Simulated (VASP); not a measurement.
Crystal: Au.

```
CELL_PARAMETERS angstrom
0.00000 2.07827 2.07827
2.07827 0.00000 2.07827
2.07827 2.07827 0.00000
ATOMIC_POSITIONS crystal
Au 0.00000 0.00000 0.00000
```

Program: VASP 6.6.1. Alike in all runs: potentials or basis VASP PAW PBE potentials, release 64 (Au); no spin polarisation; cell as given; k mesh 14 × 14 × 14; cutoff (eV) 520; smearing fermi-dirac 0.03 eV.

Task: Order these runs on this cell by their pressure, lowest first.
A. level r2SCAN
B. level PBEsol
C. level PBE

Result: B (-8.4 GPa), A (-3.1 GPa), C (-0.2 GPa).

Caveats: the cell stands under tension (at least some runs); the PAW data sets were made with another functional, which shifts forces and pressure a little (at least some runs).

Run times: 3 timed runs behind this took 12 s to 1.7 min of wall time each, on one MPI rank of Intel Xeon 8259CL. For example: PBE single point, 12 s. The hosts were shared, so the times are rough.
